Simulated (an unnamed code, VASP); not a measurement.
One calculation of BaTiO3, two programs

The input INCAR:

```
SYSTEM = BaTiO3
PREC = Accurate
ENCUT = 1340
EDIFF = 1E-6
ISMEAR = 0
SIGMA = 0.05
LREAL = .FALSE.
LASPH = .TRUE.
NELM = 120
ALGO = Normal
ISIF = 2
LWAVE = .FALSE.
LCHARG = .TRUE.
GGA = PE
LELF = .TRUE.
LVHAR = .TRUE.
NBANDS = 28
GGA_COMPAT = .FALSE.
```

The input KPOINTS:

```
regular mesh
0
G
  8 8 8
  0 0 0
```

File POSCAR:

```
BaTiO3
1.0
    4.2429712129      0.0000000000      0.0000000000
    0.0000000000      4.2429712129      0.0000000000
    0.0000000000      0.0000000000      3.6065699116
Ba Ti O
1 1 3
Direct
    0.0000000000      0.0000000000      0.0000000000
    0.5000000000      0.5000000000      0.5000000000
    0.5000000000      0.5000000000      0.0000000000
    0.5000000000      0.0000000000      0.5000000000
    0.0000000000      0.5000000000      0.5000000000
```

Input for the unnamed code:

```yaml
crystal:
  lattice:
    - [4.2429712129, 0.0, 0.0]
    - [0.0, 4.2429712129, 0.0]
    - [0.0, 0.0, 3.6065699116]
  atoms:
    - { symbol: Ba, position: [0.0, 0.0, 0.0] }
    - { symbol: Ti, position: [0.5, 0.5, 0.5] }
    - { symbol: O, position: [0.5, 0.5, 0.0] }
    - { symbol: O, position: [0.5, 0.0, 0.5] }
    - { symbol: O, position: [0.0, 0.5, 0.5] }
basis:
  ecutwfc: 420
kpoints:
  mp_grid: { grid: [8, 8, 8] }
hamiltonian:
  xc: pbe
scf:
  occupations: { method: gaussian, width: 0.05 }
output:
  forces: true
  stress: true
  eigenvalues: true
```

Alike in both runs: task single point; functional PBE; k mesh 8 × 8 × 8; occupations gaussian, width 0.05 eV; no spin polarisation.

|  | VASP | unnamed code |
| --- | --- | --- |
| version | VASP 6.6.1 | unnamed code |
| potentials or method | VASP PAW PBE potentials, release 64 (Ba_sv, Ti_sv, O_h) | scalar-relativistic, plane waves, PAW |
| plane-wave cutoff (eV) | 1340 | 420 |
| valence electrons in the cell | 40 | 40 |

VASP gave:

```
gap on the k mesh at the Fermi level (eV)                     : 1.42
least direct gap on the mesh (eV)                             : 1.54
pressure (GPa)                                                : 7.8
traceless stress, the component that is largest in VASP (GPa) : 27.35
```

Task: What did the unnamed code give for the same quantities?

Result: gap on the k mesh at the Fermi level (eV): 1.48; least direct gap on the mesh (eV): 1.58; pressure (GPa): 6.4; traceless stress, the component that is largest in VASP (GPa): 26.86.

With one functional, cell and mesh, what is left measures potentials, basis and numerics.

Spin-orbit coupling is off throughout.

Run times:

|  | unnamed code | VASP |
| --- | --- | --- |
| wall time | 7.8 s | not given |
| run on | 1 thread | 1 core |
| processor | AMD EPYC 7R43 (Zen 3) | Intel Xeon Platinum 8488C (Sapphire Rapids) |
| launch command | `dft run input.yaml --threads 1 --pin off --max-ram 2560MiB --backend cpu --events-out ev --progress --plain --runs-dir out` | `mpirun -np 1 vasp_std > vasp.out` |

Each run was timed once on a host shared with other jobs, which can slow it. A time includes anything else that the run computed. The unnamed code was a development build. These times show the scale of the cost.
